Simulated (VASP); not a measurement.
The system is AlCd2O.

```
Al Cd O
1.0
     3.41723    0.00000    0.00000
     0.00000    3.41723    0.00000
     0.00000    0.00000    3.77231
Al Cd O
1 2 1
Direct
  0.00000 0.00000 0.50000
  0.50000 0.50000 0.00000
  0.00000 0.00000 0.00000
  0.50000 0.50000 0.50000
```

The cell was generated, and may not be a known phase.

- Program: VASP 6.6.1
- Task: relaxation of cell and atoms
- Functional: PBE
- Potentials or basis: VASP PAW PBE potentials, release 64 (Al, Cd, O)
- Cutoff: 600 eV
- k mesh: 6 × 6 × 4
- Occupations: gaussian, width 0.1 eV
- Spin: no spin polarisation

At the start: pressure 168.4 GPa; volume 11.01 Å³/atom.

Q: How do energy, volume and symmetry change on relaxing?

A: Over 9 steps the energy falls by 3095.9 meV/atom and the volume is 18.54 Å³/atom (+68.3 %); space group P4/mmm (No. 123, to 0.1 Å) before and after.

Step by step:
```
step  energy change (eV)  largest force (eV/Å)  pressure (GPa)  volume (Å³)
   1              0.0000                0.0000          168.39        44.05
   2              1.2620                0.0000          -40.51       154.73
   3            -11.8010                0.0000           -9.88        87.48
   4            -12.1028                0.0000           -7.31        82.78
   5            -12.3762                0.0000            1.51        72.71
   6            -12.3805                0.0000            0.13        73.86
   7            -12.3822                0.0000           -0.16        74.21
   8            -12.3827                0.0000           -0.43        74.55
   9            -12.3835                0.0000            0.08        74.15
```

Final structure:
```cif
data_structure
_symmetry_space_group_name_H-M 'P 1'
_symmetry_Int_Tables_number 1
_cell_length_a 3.8018
_cell_length_b 3.8018
_cell_length_c 5.1302
_cell_angle_alpha 90.000
_cell_angle_beta 90.000
_cell_angle_gamma 90.000
_cell_volume 74.15
loop_
_atom_site_label
_atom_site_type_symbol
_atom_site_fract_x
_atom_site_fract_y
_atom_site_fract_z
_atom_site_occupancy
Al1 Al 0.00000 0.00000 0.50000 1
Cd1 Cd 0.50000 0.50000 0.00000 1
Cd2 Cd 0.00000 0.00000 0.00000 1
O1 O 0.50000 0.50000 0.50000 1
```

Caveat: the k points lie up to 0.31 Å⁻¹ apart in the final cell, too coarse for converged energies and pressures of a metal; the volume moved by over 15 % at a fixed basis, so the end points are rough.

Timing: the PBE cell relaxation behind this (4 atoms in its input) took 3 min of wall time on one MPI rank of Intel Xeon 6975P-C (Granite Rapids). The command was `mpirun -np 1 vasp_std > vasp.out`. The host was shared with other jobs.
